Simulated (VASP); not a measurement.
Set up this calculation in VASP 6.6.1, as the native input.

| Property | Result |
| --- | --- |
| Task | single point |
| Functional | r2SCAN |
| Potentials or basis | VASP PAW PBE potentials, release 64 (Pt) |
| Cutoff | 550 eV |
| k mesh | 13 × 13 × 13 |
| Occupations | methfessel-paxton, width 0.15 eV |
| Spin | no spin polarisation |
| Dipole correction | no |
| Further INCAR settings | ALGO = Normal; EDIFF = 1e-06; NBANDS = 11 |

Crystal: Pt.

```
Pt
1.0
     0.00000    1.96090    1.96090
     1.96090    0.00000    1.96090
     1.96090    1.96090    0.00000
Pt
1
Direct
  0.00000 0.00000 0.00000
```

The input as run:

POSCAR

```
Pt
1.0
    0.0000000000      1.9609000000      1.9609000000
    1.9609000000      0.0000000000      1.9609000000
    1.9609000000      1.9609000000      0.0000000000
Pt
1
Direct
    0.0000000000      0.0000000000      0.0000000000
```

INCAR.step1

```
PREC     = Accurate       # precision mode
ENCUT    = 550            # plane-wave cutoff, eV
ISMEAR   = 1              # smearing method
SIGMA    = 0.15           # smearing width, eV
LREAL    = False          # projectors in reciprocal space
LASPH    = True           # aspherical terms in the spheres
NELM     = 120            # most SCF steps
NBANDS   = 11             # bands
GGA      = PE             # functional
ALGO     = Normal         # electronic algorithm
EDIFF    = 1E-5           # SCF threshold, eV
LWAVE    = True           # write WAVECAR
LCHARG   = False          # write CHGCAR
GGA_COMPAT= False
```

INCAR.step2

```
PREC     = Accurate       # precision mode
ENCUT    = 550            # plane-wave cutoff, eV
EDIFF    = 1E-6           # SCF threshold, eV
ISMEAR   = 1              # smearing method
SIGMA    = 0.15           # smearing width, eV
LREAL    = False          # projectors in reciprocal space
LASPH    = True           # aspherical terms in the spheres
NELM     = 120            # most SCF steps
ALGO     = Normal         # electronic algorithm
ISIF     = 2              # what is computed and relaxed
LWAVE    = False          # write WAVECAR
LCHARG   = False          # write CHGCAR
METAGGA  = R2SCAN         # meta-GGA
LMIXTAU  = True         
NBANDS   = 11             # bands
ISTART   = 1            
GGA_COMPAT= False
```

KPOINTS

```
Automatic mesh
0
Gamma
  13 13 13
```

Potentials or basis: VASP PAW PBE potentials, release 64 (Pt).

Run with:

```sh
$ cat potpaw_PBE.64/Pt/POTCAR > POTCAR
$ cp INCAR.step1 INCAR
$ mpirun -np 1 vasp_std > vasp.out
$ cp INCAR.step2 INCAR
$ mpirun -np 1 vasp_std > vasp.out
```

Results of the run:

* Pressure: 4.6 GPa
* Band gap on the k mesh: zero (bands 5 and 6 overlap by 2.31 eV)

Caveat: the cell stands under pressure; the PAW data sets were made with another functional, which shifts forces and pressure a little; spin-orbit coupling is left out, which moves the levels of the heavy elements.

Run time: 39 s on 1 thread of Intel Xeon 8481C, with other jobs on the host, peak memory 0.16 GiB.
